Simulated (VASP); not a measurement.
# Ta (Im-3m) in VASP: single point with PBEsol+D3(BJ)

Aim: the single point of Ta with PBEsol+D3(BJ).

Program: VASP 6.6.1. These are calculated values, not measurements. Logs are shortened: lines on timing, memory, paths and dates and some standing lists are left out, and cuts for length are marked.

**1. The cell of the first run**

It takes space group Im-3m (No. 229, cubic). Conventional cell: a = 3.238 Å, b = 3.238 Å, c = 3.238 Å, α = 90.00°, β = 90.00°, γ = 90.00°. Within 3.7 Å of Ta (site symmetry m-3m) lie 14 Ta at 2.80 to 3.24 Å.

**2. Single point, PBEsol+D3(BJ)**

INCAR

```
PREC = Accurate
ENCUT = 500
EDIFF = 1E-6
ISMEAR = 0
SIGMA = 0.1
LREAL = F
LASPH = T
NELM = 120
ALGO = Normal
ISIF = 2
LWAVE = F
LCHARG = F
GGA = PS
IVDW = 12
NBANDS = 12
GGA_COMPAT = F
```

KPOINTS

```
regular mesh
0
Gamma
  8 8 8
```

POSCAR

```
Ta
1.0
   -1.6188802517      1.6188802517      1.6188802517
    1.6188802517     -1.6188802517      1.6188802517
    1.6188802517      1.6188802517     -1.6188802517
Ta
1
Direct
    0.0000000000      0.0000000000      0.0000000000
```

Potentials or basis: VASP PAW PBE potentials, release 64 (Ta_pv).

Command:

```bash
$ cat potpaw_PBE.64/Ta_pv/POTCAR > POTCAR
$ mpirun -np 1 vasp_std > vasp.out
```

OUTCAR:

```text
PREC = Accurate
   ENCUT = 500
   EDIFF = 1E-6
   ISMEAR = 0
   LREAL = F
   LASPH = T
   NELM = 120
   ISIF = 2
   GGA = PS
   IVDW = 12
 IVDW          = 12

 ion  position               nearest neighbor table
   1  0.000  0.000  0.000-

  LATTYP: Found a body centered cubic cell.
 ALAT       =     3.2377605034

  Lattice vectors:

 A1 = (  -1.6188802517,   1.6188802517,   1.6188802517)
 A2 = (   1.6188802517,  -1.6188802517,   1.6188802517)
 A3 = (   1.6188802517,   1.6188802517,  -1.6188802517)

Analysis of symmetry for initial positions (statically):
=====================================================================
 Subroutine PRICEL returns:
 Original cell was already a primitive cell.

 Routine SETGRP: Setting up the symmetry group for a
 body centered cubic supercell.

 Subroutine GETGRP returns: Found 48 space group operations
 (whereof 48 operations were pure point group operations)
 out of a pool of 48 trial point group operations.

The static configuration has the point symmetry O_h .

Analysis of symmetry for dynamics (positions and initial velocities):
=====================================================================
 Subroutine PRICEL returns:
 Original cell was already a primitive cell.

 Routine SETGRP: Setting up the symmetry group for a
 body centered cubic supercell.

 Subroutine GETGRP returns: Found 48 space group operations
 (whereof 48 operations were pure point group operations)
 out of a pool of 48 trial point group operations.

The dynamic configuration has the point symmetry O_h .

 Subroutine INISYM returns: Found 48 space group operations
 (whereof 48 operations are pure point group operations),
 and found     1 'primitive' translations

----------------------------------------------------------------------------------------

                                     Primitive cell

  volume of cell :      16.9709

  direct lattice vectors                    reciprocal lattice vectors
    -1.618880252  1.618880252  1.618880252     0.000000000  0.308855457  0.308855457
     1.618880252 -1.618880252  1.618880252     0.308855457  0.000000000  0.308855457
     1.618880252  1.618880252 -1.618880252     0.308855457  0.308855457  0.000000000

  length of vectors
     2.803982847  2.803982847  2.803982847     0.436787576  0.436787576  0.436787576

  position of ions in fractional coordinates (direct lattice)
     0.000000000  0.000000000  0.000000000

  ion indices of the primitive-cell ions
   primitive index   ion index
                 1           1

----------------------------------------------------------------------------------------
[... 82 lines left out ...]
   NUPDOWN=      -1.0000    fix difference up-down
   EMIN   =  10.00;   EMAX   =-10.00  energy-range for DOS
   EFERMI =   0.00;   METHOD = LEGACY
   ISMEAR =     0;   SIGMA  =   0.10  broadening in eV -4-tet -1-fermi 0-gaus
   EFERMI_NEDOS =   21; number of points for ismear=-14 and -15
   IALGO  =     38    algorithm
   IMIX   =      4    mixing-type and parameters
     AMIX     =   0.40;   BMIX     =  1.00
     AMIX_MAG =   1.60;   BMIX_MAG =  1.00
  volume/ion in A,a.u.               =      16.97       114.53
  Fermi-wavevector in a.u.,A,eV,Ry     =   1.416786  2.677338 27.310747  2.007283
  Thomas-Fermi vector in A             =   2.538084
   LORBIT       =      0    0 simple, 1 ext, 2 COOP (PROOUT), +10 PAW based schemes
   GGA     = PS    functional components
   LHFCALC =     F    Hartree Fock is set to
   AEXX    =    0.0000 exact exchange contribution
   IVDW    =    12    specifies the selected vdW correction
   LEPSILON=     F    determine dielectric tensor
   LRPA    =     F    only Hartree local field effects (RPA)
 non-spin polarized calculation
 Gauss-broadening in eV      SIGMA  =   0.10
  energy-cutoff  :      500.00
  volume of cell :       16.97
 maximum number of plane-waves:       456
   NGX = 11   NGY = 11   NGZ = 11

 number of electron      10.9999999 magnetization

 Free energy of the ion-electron system (eV)
  ---------------------------------------------------
  ext. energy  EPLUGINS =         0.00000000
  ---------------------------------------------------
  free energy    TOTEN  =       -12.57034903 eV

  energy without entropy =      -12.56708852  energy(sigma->0) =      -12.56871878

 E-fermi :   5.7591     XC(G=0): -13.0343

 val. band max:        5.6824449728   @ k =   0.2500   0.0000   0.0000
 cond. band min:       5.7982814806   @ k =  -0.2500   0.2500   0.1250
 fundamental gap:      0.1158365078
 Fermi energy:         5.7591284074

 k-point     1 :       0.0000    0.0000    0.0000
  band No.  band energies     occupation
      1     -26.9654      2.00000
      2     -26.9654      2.00000
      3     -26.9654      2.00000
      4      -2.3452      2.00000
      5       6.5306      0.00000
      6       6.5306      0.00000
      7       6.5306      0.00000
      8      10.0168      0.00000
      9      10.0168      0.00000
     10      21.1316      0.00000
     11      21.1316      0.00000
     12      21.1316      0.00000
[... 331 lines left out ...]
 k-point    24 :      -0.3750    0.3750    0.2500
  band No.  band energies     occupation
      1     -28.0356      2.00000
      2     -27.6259      2.00000
      3     -27.4985      2.00000
      4       2.8519      2.00000
      5       3.6206      2.00000
      6       7.1274      0.00000
      7       7.8683      0.00000
      8      11.6113      0.00000
      9      11.7805      0.00000
     10      20.5615      0.00000
     11      20.8637      0.00000
     12      23.1657      0.00000

 [... further k-points ...]

------------------------ aborting loop because EDIFF is reached ----------------------------------------

 Edisp (eV)   -0.77292

 E8    (eV) :    -0.5744

  FORCE on cell =-STRESS in cart. coord.  units (eV):
  Direction    XX          YY          ZZ          XY          YZ          ZX
  --------------------------------------------------------------------------------------
  -------------------------------------------------------------------------------------
  Total       0.03864     0.03864     0.03864    -0.00000     0.00000     0.00000
  in kB       3.64748     3.64748     3.64748    -0.00000     0.00000     0.00000
  external pressure =        3.65 kB  Pullay stress =        0.00 kB

 VOLUME and BASIS-vectors are now :
 -----------------------------------------------------------------------------
  energy-cutoff  :      500.00
  volume of cell :       16.97
      direct lattice vectors                 reciprocal lattice vectors
    -1.618880252  1.618880252  1.618880252     0.000000000  0.308855457  0.308855457
     1.618880252 -1.618880252  1.618880252     0.308855457  0.000000000  0.308855457
     1.618880252  1.618880252 -1.618880252     0.308855457  0.308855457  0.000000000

 POSITION                                       TOTAL-FORCE (eV/Angst)
 -----------------------------------------------------------------------------------
      0.00000      0.00000      0.00000         0.000000     -0.000000     -0.000000
 -----------------------------------------------------------------------------------
    total drift:                                0.000000     -0.000000      0.000000

  FREE ENERGIE OF THE ION-ELECTRON SYSTEM (eV)
  ---------------------------------------------------
  free  energy   TOTEN  =       -13.3432729462 eV

  energy  without entropy=      -13.3400124282  energy(sigma->0) =      -13.34164269
```

stdout:

```text
POSCAR found type information on POSCAR Ta
 POSCAR found :  1 types and       1 ions
 scaLAPACK will be used
 -----------------------------------------------------------------------------
|                                                                             |
|                                                                             |
|     You enforced a specific xc type in the INCAR file but a different       |
|     I HOPE YOU KNOW WHAT YOU ARE DOING!                                     |
|                                                                             |
 -----------------------------------------------------------------------------

 LDA part: xc-table for (Slater+PW92), standard interpolation
 POSCAR, INCAR and KPOINTS ok, starting setup
 FFT: planning ... GRIDC
 FFT: planning ... GRID_SOFT
 FFT: planning ... GRID
 WAVECAR not read
 entering main loop
```

It took 6.1 s on 1 thread of Intel Xeon 8481C, shared host; peak memory 0.13 GiB.

What came out:

* Free energy: -13.3433 eV
* Pressure: 0.4 GPa
* Band gap on the k mesh: zero (an odd number of electrons rules out a gap without spin polarisation)
* Dispersion energy per atom: -0.773 eV

Caveat: the PAW data sets were made with another functional, which shifts forces and pressure a little; spin-orbit coupling is left out, which moves the levels of the heavy elements.

The gap in the log of VASP goes by the Fermi energy; the results here count the filled bands.